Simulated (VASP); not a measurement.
# InP (Imm2) in VASP: G0W0 quasiparticle levels with PBEsol

Aim: the G0W0 quasiparticle levels of InP with PBEsol.

Everything below comes from runs of VASP 6.6.1. Logs are shortened: lines on timing, memory, paths and dates and some standing lists are left out, and cuts for length are marked.

## 1. The cell of the first run

It takes space group Imm2 (No. 44, orthorhombic). Conventional cell: a = 4.156 Å, b = 4.198 Å, c = 5.846 Å, α = 90.00°, β = 90.00°, γ = 90.00°. Within 3.4 Å of In (site symmetry mm2) lie 4 P at 2.55 Å. P (site symmetry mm2) has 4 In at 2.55 Å within 3.4 Å.

## 2. G0W0 quasiparticle levels, PBEsol

Input file POSCAR:

```
InP
1.0
    0.0148287764      2.9537512240      2.9228706116
    2.9537512240      0.0148287764      2.9228706116
    2.9685800004      2.9685800004      0.0000000000
In P
1 1
Direct
    0.0008528526      0.0008528526     -0.0008528526
    0.2491471474      0.2491471474      0.2508528526
```

Input file INCAR.step1:

```
  PREC = Accurate
  ENCUT = 500
  EDIFF = 1E-8
  ISMEAR = 0
  SIGMA = 0.01
  LREAL = False
  LASPH = True
  NELM = 80
  ALGO = Normal
  LWAVE = True
  LCHARG = False
  GGA = PS
```

Input file INCAR.step2:

```
  PREC = Accurate
  ENCUT = 500
  EDIFF = 1E-8
  ISMEAR = 0
  SIGMA = 0.01
  LREAL = False
  LASPH = True
  NELM = 1
  ALGO = Exact
  LWAVE = True
  LCHARG = False
  GGA = PS
  NBANDS = 288
  LOPTICS = True
  ISTART = 1
```

Input file INCAR.step3:

```
  PREC = Accurate
  ENCUT = 500
  EDIFF = 1E-8
  ISMEAR = 0
  SIGMA = 0.01
  LREAL = False
  LASPH = True
  ALGO = EVGW0
  LWAVE = False
  LCHARG = False
  GGA = PS
  NELMGW = 1
  NBANDS = 288
  ENCUTGW = 180.0
  NOMEGA = 96
  PRECFOCK = Fast
  ISTART = 1
  NBANDSGW = 17
  OMEGAMAX = 20
```

Input file KPOINTS:

```
regular mesh
0
Gamma
  4 4 4
```

Potentials or basis: VASP PAW PBE potentials, release 64 (In_d_GW, P_GW).

On the command line:

```
$ cat potpaw_PBE.64/In_d_GW/POTCAR potpaw_PBE.64/P_GW/POTCAR > POTCAR
$ cp INCAR.step1 INCAR
$ mpirun -np 1 vasp_std > vasp.out
$ cp INCAR.step2 INCAR
$ mpirun -np 1 vasp_std > vasp.out
$ cp INCAR.step3 INCAR
$ mpirun -np 1 vasp_std > vasp.out
```

OUTCAR:

```text
PREC = Accurate
   ENCUT = 500
   EDIFF = 1E-8
   ISMEAR = 0
   LREAL = False
   LASPH = True
   GGA = PS
   NELMGW = 1
   ENCUTGW = 180.0
   PRECFOCK = Fast
   ISTART = 1

 ion  position               nearest neighbor table
   1  0.001  0.001  0.999-   2 2.55   2 2.55   2 2.55   2 2.55
   2  0.249  0.249  0.251-   1 2.55   1 2.55   1 2.55   1 2.55

  LATTYP: Found a body centered orthorhombic cell.
 ALAT       =     4.1562639842
 B/A-ratio  =     1.0100913016
 C/A-ratio  =     1.4064893966

  Lattice vectors:

 A1 = (   2.9537512240,   0.0148287764,  -2.9228706116)
 A2 = (  -2.9537512240,  -0.0148287764,  -2.9228706116)
 A3 = (   0.0148287764,   2.9537512240,   2.9228706116)

Analysis of symmetry for initial positions (statically):
=====================================================================
 Subroutine PRICEL returns:
 Original cell was already a primitive cell.

 Routine SETGRP: Setting up the symmetry group for a
 body centered orthorhombic supercell.

 Subroutine GETGRP returns: Found  4 space group operations
 (whereof  4 operations were pure point group operations)
 out of a pool of  8 trial point group operations.

The static configuration has the point symmetry C_2v.

Analysis of symmetry for dynamics (positions and initial velocities):
=====================================================================
 Subroutine PRICEL returns:
 Original cell was already a primitive cell.

 Routine SETGRP: Setting up the symmetry group for a
 body centered orthorhombic supercell.

 Subroutine GETGRP returns: Found  4 space group operations
 (whereof  4 operations were pure point group operations)
 out of a pool of  8 trial point group operations.

The dynamic configuration has the point symmetry C_2v.

 Subroutine INISYM returns: Found  4 space group operations
 (whereof  4 operations are pure point group operations),
 and found     1 'primitive' translations

----------------------------------------------------------------------------------------

                                     Primitive cell

  volume of cell :      51.0007

  direct lattice vectors                    reciprocal lattice vectors
     0.014828776  2.953751224  2.922870612    -0.170130382  0.170130382  0.171064705
     2.953751224  0.014828776  2.922870612     0.170130382 -0.170130382  0.171064705
     2.968580000  2.968580000  0.000000000     0.168430697  0.168430697 -0.171064705

  length of vectors
     4.155482980  4.155482980  4.198206098     0.295214884  0.295214884  0.293259157

  position of ions in fractional coordinates (direct lattice)
     0.000852853  0.000852853  0.999147147
     0.249147147  0.249147147  0.250852853

  ion indices of the primitive-cell ions
   primitive index   ion index
                 1           1
                 2           2

----------------------------------------------------------------------------------------

 KPOINTS: regular mesh

Automatic generation of k-mesh.
 Grid dimensions read from file:
 generate k-points for:    4    4    4

 Generating k-lattice:

  Cartesian coordinates                     Fractional coordinates (reciprocal lattice)
    -0.042532596  0.042532596  0.042766176     0.250000000  0.000000000  0.000000000
     0.042532596 -0.042532596  0.042766176     0.000000000  0.250000000  0.000000000
     0.042107674  0.042107674 -0.042766176     0.000000000  0.000000000  0.250000000

  Length of vectors
     0.073803721  0.073803721  0.073314789

  Shift w.r.t. Gamma in fractional coordinates (k-lattice)
     0.000000000  0.000000000  0.000000000

 Subroutine IBZKPT returns following result:
 ===========================================

 Found     18 irreducible k-points:

 Following reciprocal coordinates:
            Coordinates               Weight
  0.000000  0.000000  0.000000      1.000000
  0.250000  0.000000  0.000000      4.000000
  0.500000  0.000000  0.000000      2.000000
  0.250000  0.250000  0.000000      2.000000
  0.500000  0.250000  0.000000      4.000000
 -0.250000  0.250000  0.000000      2.000000
[... 10 lines left out ...]
  0.250000  0.250000  0.500000      2.000000
 -0.250000  0.250000  0.500000      2.000000
   k-points           NKPTS =     18   k-points in BZ     NKDIM =     64   number of bands    NBANDS=    288
   number of dos      NEDOS =    301   number of ions     NIONS =      2
   total plane-waves  NPLWV =  28800
   dimension x,y,z NGX =    30 NGY =   30 NGZ =   32
   dimension x,y,z NGXF=    60 NGYF=   60 NGZF=   64
   ions per type =               1   1
   NGX,Y,Z   is equivalent  to a cutoff of  12.00, 12.00, 12.67 a.u.
   NGXF,Y,Z  is equivalent  to a cutoff of  24.00, 24.00, 25.34 a.u.
 SYSTEM =  unknown system
   PREC   = accura    normal or accurate (medium, high low for compatibility)
   ISTART =      1    job   : 0-new  1-cont  2-samecut
   ICHARG =      0    charge: 1-file 2-atom 10-const
   ISPIN  =      1    spin polarized calculation?
   LNONCOLLINEAR =      F non collinear calculations
   LSORBIT =      F    spin-orbit coupling
   LASPH  =      T    aspherical Exc in radial PAW
   ENCUT  =  500.0 eV  36.75 Ry    6.06 a.u.   7.58  7.58  7.65*2*pi/ulx,y,z
   NELM   =     60;   NELMIN=  2; NELMDL=  0     # of ELM steps
   EDIFF  = 0.1E-07   stopping-criterion for ELM
   LREAL  =      F    real-space projection
   EDIFFG = 0.1E-06   stopping-criterion for IOM
   NSW    =      0    number of steps for IOM
   IBRION =     -1    ionic relax: 0-MD 1-quasi-New 2-CG
   NFREE  =      0    steps in history (QN), initial steepest desc. (CG)
   ISIF   =      0    stress and relaxation
   ISYM   =      3    0-nonsym 1-usesym 2-fastsym
   POTIM  = 0.5000    time-step for ionic-motion
   TEBEG  =    0.0;   TEEND  =   0.0 temperature during run
   PSTRESS=    0.0 pullay stress
   NELECT =      18.0000    total number of electrons
   NUPDOWN=      -1.0000    fix difference up-down
   EMIN   =  10.00;   EMAX   =-10.00  energy-range for DOS
   EFERMI =   0.00;   METHOD = LEGACY
   ISMEAR =     0;   SIGMA  =   0.01  broadening in eV -4-tet -1-fermi 0-gaus
   EFERMI_NEDOS =   21; number of points for ismear=-14 and -15
   IALGO  =     38    algorithm
   IMIX   =      4    mixing-type and parameters
     AMIX     =   0.40;   BMIX     =  1.00
     AMIX_MAG =   1.60;   BMIX_MAG =  1.00
  volume/ion in A,a.u.               =      25.50       172.08
  Fermi-wavevector in a.u.,A,eV,Ry     =   1.156929  2.186279 18.211201  1.338486
  Thomas-Fermi vector in A             =   2.293545
   LORBIT       =      0    0 simple, 1 ext, 2 COOP (PROOUT), +10 PAW based schemes
   GGA     = PS    functional components
   LHFCALC =     T    Hartree Fock is set to
   PRECFOCK=fast      Normal, Fast or Accurate (Low or Medium for compatibility)
   ENCUT4O =  -1.0   cutoff for four orbital integrals eV
   NKREDX  =     1    reduce k-point grid by
   NKREDY  =     1    reduce k-point grid by
   NKREDZ  =     1    reduce k-point grid by
   AEXX    =    1.0000 exact exchange contribution
   HFSCREEN=    0.0000 screening length (either q_TF or 0.3 A-1)
   HFSCREENC=   0.0000 screening length for correlation (either q_TF or 0.3 A-1)
   ENCUTFOCK=  -1.0 apply spherical cutoff to Coloumb kernel
   IVDW    =     0    specifies the selected vdW correction
   LEPSILON=     F    determine dielectric tensor
   LRPA    =     F    only Hartree local field effects (RPA)
   LRPAFORCE           =     F    calculate RPA forces
   ENCUTGW             = 180.0    cutoff for response function in eV
   ENCUTGWSOFT         = 144.0    soft cutoff for Coulomb kernel in GW response function in eV
   ENCUTLF             =  -1.0    cutoff for local field effects
   NELMGW              =     1    number of iterations in solving QP/BSE equation
   NELMHF              =     1    number of iterations in the inner HF iteration
   NKREDLFX            =     1    NKREDLFY  =   1   NKREDLFZ  =   1
 non-spin polarized calculation
 Gauss-broadening in eV      SIGMA  =   0.01
  energy-cutoff  :      500.00
  volume of cell :       51.00
 maximum number of plane-waves:      1311
  NGX = 18; NGY = 18; NGZ = 18
   NGX = 15   NGY = 15   NGZ = 15
 maximum number of plane-waves:       290

 QP shifts <psi_nk| G(iteration)W_0 |psi_nk>: iteration 1
 for sc-GW calculations column KS-energies equals QP-energies in previous step
 and V_xc(KS)=  KS-energies - (<T + V_ion + V_H > + <T+V_H+V_ion>^1  + <V_x>^1)

 k-point   1 :       0.0000    0.0000    0.0000
  band No.  KS-energies  QP-energies   sigma(KS)   V_xc(KS)     V^pw_x(r,r')   Z            occupation Imag(sigma)

      1     -10.4563     -12.6140     -19.6976     -16.5690     -25.2985       0.6897       2.0000       0.1972
      2     -10.4563     -12.6140     -19.6976     -16.5690     -25.2985       0.6897       2.0000       0.1972
      3     -10.4521     -12.6085     -19.6999     -16.5725     -25.3037       0.6895       2.0000       0.1989
      4     -10.3086     -12.5025     -19.8278     -16.6536     -25.3232       0.6912       2.0000       0.1351
      5     -10.3086     -12.5025     -19.8278     -16.6536     -25.3232       0.6912       2.0000       0.1351
      6      -7.7284      -8.1050     -11.9454     -11.3120     -18.1821       0.5946       2.0000       0.8313
[... 9 lines left out ...]
     16      13.1462      13.2624     -10.0982     -10.2590      -4.5299       0.7226       0.0000      -0.2486
     17      14.6160      14.4926      -7.9572      -7.7901      -2.2507       0.7386       0.0000      -0.4124

 k-point   2 :       0.2500    0.0000    0.0000
  band No.  KS-energies  QP-energies   sigma(KS)   V_xc(KS)     V^pw_x(r,r')   Z            occupation Imag(sigma)

      1     -10.5146     -12.5971     -19.4747     -16.4352     -25.1587       0.6851       2.0000       0.2189
      2     -10.4331     -12.6028     -19.7258     -16.5913     -25.3169       0.6922       2.0000       0.1940
      3     -10.4307     -12.6007     -19.7308     -16.5960     -25.3245       0.6922       2.0000       0.1965
      4     -10.3060     -12.5006     -19.8280     -16.6563     -25.3285       0.6919       2.0000       0.1366
      5     -10.3060     -12.5006     -19.8280     -16.6563     -25.3285       0.6919       2.0000       0.1366
      6      -7.0535      -7.5078     -12.3127     -11.5986     -18.2468       0.6361       2.0000       0.8123
[... 9 lines left out ...]
     16      12.6087      12.5006      -7.8021      -7.6554      -2.3560       0.7378       0.0000      -0.2690
     17      15.8864      15.8788      -9.0436      -9.0332      -2.9378       0.7320       0.0000      -0.4997

 k-point   3 :       0.5000    0.0000    0.0000
  band No.  KS-energies  QP-energies   sigma(KS)   V_xc(KS)     V^pw_x(r,r')   Z            occupation Imag(sigma)
[... 295 lines left out ...]
      1     -10.5590     -12.5885     -19.3360     -16.3606     -25.0846       0.6821       2.0000       0.2377
      2     -10.4099     -12.5795     -19.7493     -16.6065     -25.3251       0.6903       2.0000       0.1823
      3     -10.4054     -12.5758     -19.7738     -16.6306     -25.3592       0.6905       2.0000       0.1919
      4     -10.3069     -12.4956     -19.8189     -16.6516     -25.3234       0.6910       2.0000       0.1368
      5     -10.3069     -12.4956     -19.8189     -16.6516     -25.3234       0.6910       2.0000       0.1368
      6      -6.1708      -6.6612     -12.7551     -11.9998     -18.3616       0.6492       2.0000       0.7269
[... 9 lines left out ...]
     16      15.2777      15.3729     -10.5214     -10.6521      -4.1339       0.7285       0.0000      -0.5215
     17      15.7819      15.7800      -8.8015      -8.7989      -2.7802       0.7407       0.0000      -0.4836

 k-point  18 :      -0.2500    0.2500    0.5000
  band No.  KS-energies  QP-energies   sigma(KS)   V_xc(KS)     V^pw_x(r,r')   Z            occupation Imag(sigma)

      1     -10.5974     -12.5923     -19.2649     -16.3212     -25.0505       0.6777       2.0000       0.2475
      2     -10.3969     -12.5719     -19.7808     -16.6307     -25.3490       0.6904       2.0000       0.1783
      3     -10.3628     -12.5448     -19.8000     -16.6542     -25.3725       0.6937       2.0000       0.1849
      4     -10.3268     -12.5118     -19.7969     -16.6331     -25.3078       0.6906       2.0000       0.1391
      5     -10.2956     -12.4895     -19.8340     -16.6646     -25.3393       0.6922       2.0000       0.1371
      6      -5.2963      -5.8143     -13.2765     -12.5066     -18.6395       0.6727       2.0000       0.6380
[... 9 lines left out ...]
     16      15.5187      15.4925      -9.5046      -9.4688      -3.3754       0.7311       0.0000      -0.5007
     17      15.5400      15.6907     -10.4178     -10.6273      -4.0133       0.7191       0.0000      -0.4946
```

It took 19 min on 1 thread of Intel Xeon Platinum 8488C (Sapphire Rapids), shared host; peak memory 0.91 GiB.

Results:

| Property | Result |
| --- | --- |
| Quasiparticle gap | 1.09 eV |
| Least direct quasiparticle gap | 1.09 eV |
| Band gap of the starting levels on the mesh | 0.49 eV |
| Least direct gap of the starting levels on the mesh | 0.49 eV |

Caveat: the k points lie up to 0.46 Å⁻¹ apart; bands, screening cutoff and mesh are small and nothing is extrapolated, so the quasiparticle values aren't converged; spin-orbit coupling is left out, which moves the levels of the heavy elements.
